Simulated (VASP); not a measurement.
# AlP in VASP: single point with PBEsol

Aim: the single point of AlP with PBEsol.

Everything below comes from runs of VASP 6.6.1. Logs are shortened: lines on timing, memory, paths and dates and some standing lists are left out, and cuts for length are marked.

## (1) The cell of the first run

The cell holds a slab with vacuum, 18 atoms: a = 3.868 Å, b = 5.470 Å, c = 29.471 Å, α = 90.00°, β = 90.00°, γ = 90.00°.

## (2) Single point, PBEsol

File INCAR:

```
PREC = Accurate
ENCUT = 400
EDIFF = 1E-6
ISMEAR = 0
SIGMA = 0.03
LREAL = F
LASPH = T
NELM = 120
ALGO = Normal
ISIF = 2
LWAVE = F
LCHARG = F
LDIPOL = T
IDIPOL = 3
DIPOL = 0.5 0.5 0.500
GGA = PS
NBANDS = 51
GGA_COMPAT = F
NELMDL = -8
```

File KPOINTS:

```
regular mesh
0
Gamma
  5 4 1
```

File POSCAR:

```
AlP
1.0
    3.8678741000      0.0000000000      0.0000000000
    0.0000000000      5.4700000000      0.0000000000
    0.0000000000      0.0000000000     29.4715000000
Al P
9 9
Direct
    0.0000000000      0.0628967582      0.2531928468
    0.5000000000      0.4852957194      0.2999347466
    0.0000000000      0.9899489350      0.3694979073
    0.5000000000      0.4890624853      0.4339562608
    0.0000000000      0.9907785963      0.4999994600
    0.5000000000      0.4890630317      0.5660424228
    0.0000000000     -0.0100493966      0.6305012243
    0.5000000000      0.4852983739      0.7000640135
    0.0000000000      1.0629039435      0.7468073729
    0.5000000000      0.2649566046      0.2310801834
    0.0000000000      0.7353122512      0.3038740720
    0.5000000000      0.2425858503      0.3678552113
    0.0000000000      0.7391100041      0.4347199331
    0.5000000000      0.2408556209      0.4999999173
    0.0000000000      0.7391109305      0.5652801106
    0.5000000000      0.2425879912      0.6321447351
    0.0000000000      0.7353174087      0.6961267006
    0.5000000000      0.2649648917      0.7689194884
```

Potentials or basis: VASP PAW PBE potentials, release 64 (Al, P).

The run is started by

```console
> cat potpaw_PBE.64/Al/POTCAR potpaw_PBE.64/P/POTCAR > POTCAR
> mpirun -np 1 vasp_std > vasp.out
```

OUTCAR:

```text
PREC = Accurate
   ENCUT = 400
   EDIFF = 1E-6
   ISMEAR = 0
   LREAL = F
   LASPH = T
   NELM = 120
   ISIF = 2
   GGA = PS
   NELMDL = -8

 ion  position               nearest neighbor table
   1  0.000  0.063  0.253-  10 2.32  10 2.32  11 2.33   2 3.31   2 3.31
   2  0.500  0.485  0.300-  10 2.36  11 2.37  11 2.37  12 2.40   1 3.31   1 3.31
   3  0.000  0.990  0.369-  13 2.36  12 2.38  12 2.38  11 2.38
   4  0.500  0.489  0.434-  13 2.37  13 2.37  12 2.37  14 2.37
   5  0.000  0.991  0.500-  13 2.37  15 2.37  14 2.37  14 2.37
   6  0.500  0.489  0.566-  15 2.37  15 2.37  16 2.37  14 2.37
   7  0.000  0.990  0.631-  15 2.36  16 2.38  16 2.38  17 2.38
   8  0.500  0.485  0.700-  18 2.36  17 2.37  17 2.37  16 2.40   9 3.31   9 3.31
   9  0.000  0.063  0.747-  18 2.32  18 2.32  17 2.33   8 3.31   8 3.31
  10  0.500  0.265  0.231-   1 2.32   1 2.32   2 2.36
  11  0.000  0.735  0.304-   1 2.33   2 2.37   2 2.37   3 2.38
  12  0.500  0.243  0.368-   4 2.37   3 2.38   3 2.38   2 2.40
  13  0.000  0.739  0.435-   3 2.36   5 2.37   4 2.37   4 2.37
  14  0.500  0.241  0.500-   5 2.37   5 2.37   6 2.37   4 2.37
  15  0.000  0.739  0.565-   7 2.36   5 2.37   6 2.37   6 2.37
  16  0.500  0.243  0.632-   6 2.37   7 2.38   7 2.38   8 2.40
  17  0.000  0.735  0.696-   9 2.33   8 2.37   8 2.37   7 2.38
  18  0.500  0.265  0.769-   9 2.32   9 2.32   8 2.36

  LATTYP: Found a simple orthorhombic cell.
 ALAT       =     3.8678741000
 B/A-ratio  =     1.4142135598
 C/A-ratio  =     7.6195603161

  Lattice vectors:

 A1 = (   3.8678741000,   0.0000000000,   0.0000000000)
 A2 = (   0.0000000000,   5.4700000000,   0.0000000000)
 A3 = (   0.0000000000,   0.0000000000,  29.4715000000)

Analysis of symmetry for initial positions (statically):
=====================================================================
 Subroutine PRICEL returns:
 Original cell was already a primitive cell.

 Routine SETGRP: Setting up the symmetry group for a
 simple orthorhombic supercell.

 Subroutine GETGRP returns: Found  2 space group operations
 (whereof  2 operations were pure point group operations)
 out of a pool of  8 trial point group operations.

The static configuration has the point symmetry C_1h.

Analysis of symmetry for dynamics (positions and initial velocities):
=====================================================================
 Subroutine PRICEL returns:
 Original cell was already a primitive cell.

 Routine SETGRP: Setting up the symmetry group for a
 simple orthorhombic supercell.

 Subroutine GETGRP returns: Found  2 space group operations
 (whereof  2 operations were pure point group operations)
[... 133 lines left out ...]
   ISMEAR =     0;   SIGMA  =   0.03  broadening in eV -4-tet -1-fermi 0-gaus
   EFERMI_NEDOS =   21; number of points for ismear=-14 and -15
   IALGO  =     38    algorithm
   IMIX   =      4    mixing-type and parameters
     AMIX     =   0.40;   BMIX     =  1.00
     AMIX_MAG =   1.60;   BMIX_MAG =  1.00
  volume/ion in A,a.u.               =      34.64       233.77
  Fermi-wavevector in a.u.,A,eV,Ry     =   0.797196  1.506482  8.646791  0.635521
  Thomas-Fermi vector in A             =   1.903866
   LORBIT       =      0    0 simple, 1 ext, 2 COOP (PROOUT), +10 PAW based schemes
   GGA     = PS    functional components
   LHFCALC =     F    Hartree Fock is set to
   AEXX    =    0.0000 exact exchange contribution
   IVDW    =     0    specifies the selected vdW correction
   LEPSILON=     F    determine dielectric tensor
   LRPA    =     F    only Hartree local field effects (RPA)
 non-spin polarized calculation
 Gauss-broadening in eV      SIGMA  =   0.03
  energy-cutoff  :      400.00
  volume of cell :      623.54
 maximum number of plane-waves:     11386
 NGX is ok and might be reduce to    28
   NGX = 13   NGY = 17   NGZ = 97

 dipolmoment           0.000000      0.000000     -0.000003 electrons x Angstroem

 number of electron      72.0000008 magnetization

 dipolmoment           0.000000      0.000000      0.000026 electrons x Angstroem

 Free energy of the ion-electron system (eV)
  ---------------------------------------------------
  ext. energy  EPLUGINS =         0.00000000
  ---------------------------------------------------
  free energy    TOTEN  =       -96.29872346 eV

  energy without entropy =      -96.29872346  energy(sigma->0) =      -96.29872346

 E-fermi :   0.4765     XC(G=0):  -5.9824

 val. band max:        0.3245624718   @ k =   0.0000   0.0000   0.0000
 cond. band min:       1.6386370028   @ k =   0.4000   0.0000   0.0000
 fundamental gap:      1.3140745310
 Fermi energy:         0.4765464923

 k-point     1 :       0.0000    0.0000    0.0000
  band No.  band energies     occupation
      1     -11.0898      2.00000
      2     -10.8701      2.00000
      3     -10.5004      2.00000
      4      -9.9809      2.00000
      5      -9.4359      2.00000
      6      -9.0500      2.00000
[... 448 lines left out ...]
     47       4.6666      0.00000
     48       5.1447      0.00000
 [bands above 48 left out]

------------------------ aborting loop because EDIFF is reached ----------------------------------------

 vacuum level on the upper side and lower side of the slab       (xc-potential included)        -0.164        -0.164

  FORCE on cell =-STRESS in cart. coord.  units (eV):
  Direction    XX          YY          ZZ          XY          YZ          ZX
  --------------------------------------------------------------------------------------
  -------------------------------------------------------------------------------------
  Total       -1.9784600     -1.1547926     -0.0491580      0.0000000      0.0007788      0.0000000
  in kB       -5.0836537     -2.9672400     -0.1263114      0.0000000      0.0020010      0.0000000
  external PRESSURE =      -2.7257350 kB  Pullay stress =       0.0000000 kB

 VOLUME and BASIS-vectors are now :
 -----------------------------------------------------------------------------
  energy-cutoff  :      400.00
  volume of cell :      623.54
      direct lattice vectors                 reciprocal lattice vectors
     3.867874100  0.000000000  0.000000000     0.258539956  0.000000000  0.000000000
     0.000000000  5.470000000  0.000000000     0.000000000  0.182815356  0.000000000
     0.000000000  0.000000000 29.471500000     0.000000000  0.000000000  0.033931086

 POSITION                                       TOTAL-FORCE (eV/Angst)
 -----------------------------------------------------------------------------------
      0.00000      0.34405      7.46197         0.000000      0.001056      0.013195
      1.93394      2.65457      8.83953         0.000000     -0.019391      0.038025
      0.00000      5.41502     10.88966         0.000000      0.012207      0.023532
      1.93394      2.67517     12.78934         0.000000     -0.001508      0.013680
      0.00000      5.41956     14.73573         0.000000      0.010609      0.000199
      1.93394      2.67517     16.68212         0.000000     -0.001492     -0.013264
[... 10 lines left out ...]
      0.00000      4.02219     20.51590         0.000000      0.015301      0.039990
      1.93394      1.44936     22.66121         0.000000     -0.007028      0.004273
 -----------------------------------------------------------------------------------
    total drift:                               -0.000000      0.000062     -0.000001

  FREE ENERGIE OF THE ION-ELECTRON SYSTEM (eV)
  ---------------------------------------------------
  free  energy   TOTEN  =       -96.2987234636 eV

  energy  without entropy=      -96.2987234636  energy(sigma->0) =      -96.29872346

 vacuum level on the upper side and lower side of the slab         5.920         5.920
```

OSZICAR:

```text
N       E                     dE             d eps       ncg     rms          rms(c)
DAV:   1     0.279444733757E+03    0.27944E+03   -0.21985E+04   918   0.887E+02
DAV:   2    -0.639767869170E+02   -0.34342E+03   -0.33033E+03  1237   0.172E+02
DAV:   3    -0.985279842349E+02   -0.34551E+02   -0.34147E+02  1094   0.548E+01
[... 20 lines left out ...]
DAV:  24    -0.962986850707E+02   -0.41599E-04   -0.12451E-06   862   0.239E-03    0.155E-03
DAV:  25    -0.962987173495E+02   -0.32279E-04   -0.15374E-06   779   0.225E-03    0.147E-03
DAV:  26    -0.962987211844E+02   -0.38349E-05   -0.95395E-08   774   0.946E-04    0.509E-04
DAV:  27    -0.962987233150E+02   -0.21306E-05   -0.11097E-07   697   0.904E-04    0.102E-03
DAV:  28    -0.962987234636E+02   -0.14860E-06   -0.17504E-08   610   0.548E-04
   1 F= -.96298723E+02 E0= -.96298723E+02  d E =-.604002E-14
```

stdout:

```text
POSCAR found type information on POSCAR AlP
 POSCAR found :  2 types and      18 ions
 scaLAPACK will be used
 -----------------------------------------------------------------------------
|                                                                             |
|                                                                             |
|     You have a (more or less) 'large supercell' and for larger cells it     |
|     might be more efficient to use real-space projection operators.         |
|     Therefore, try LREAL= Auto in the INCAR file.                           |
|     Mind: For very accurate calculation, you might also keep the            |
|     reciprocal projection scheme (i.e. LREAL=.FALSE.).                      |
|                                                                             |
 -----------------------------------------------------------------------------

 -----------------------------------------------------------------------------
|                                                                             |
|                                                                             |
|     You enforced a specific xc type in the INCAR file but a different       |
|     I HOPE YOU KNOW WHAT YOU ARE DOING!                                     |
|                                                                             |
 -----------------------------------------------------------------------------

 LDA part: xc-table for (Slater+PW92), standard interpolation
 POSCAR, INCAR and KPOINTS ok, starting setup
 FFT: planning ... GRIDC
 FFT: planning ... GRID_SOFT
 FFT: planning ... GRID
 WAVECAR not read
 entering main loop
```

Wall time 8.7 min (1 thread of Intel Xeon 8481C, shared host); peak memory 0.53 GiB.

What came out:

| Quantity | Value |
| --- | --- |
| Free energy | -96.2987 eV |
| Largest force | 0.043 eV/Å |
| Band gap on the k mesh | 1.31 eV (least direct gap 1.58 eV) |

Forces in eV/Å, atoms in the order of the input:
```
Al   0.000  0.001  0.013
Al   0.000 -0.019  0.038
Al   0.000  0.012  0.024
Al   0.000 -0.002  0.014
Al   0.000  0.011  0.000
Al   0.000 -0.001 -0.013
Al   0.000  0.012 -0.023
Al   0.000 -0.019 -0.038
Al   0.000  0.001 -0.013
P    0.000 -0.007 -0.004
P    0.000  0.015 -0.040
P    0.000 -0.004 -0.036
P    0.000  0.003 -0.011
P    0.000 -0.009  0.000
P    0.000  0.003  0.011
P    0.000 -0.004  0.036
P    0.000  0.015  0.040
P    0.000 -0.007  0.004
```

Caveat: the PAW data sets were made with another functional, which shifts forces and pressure a little.
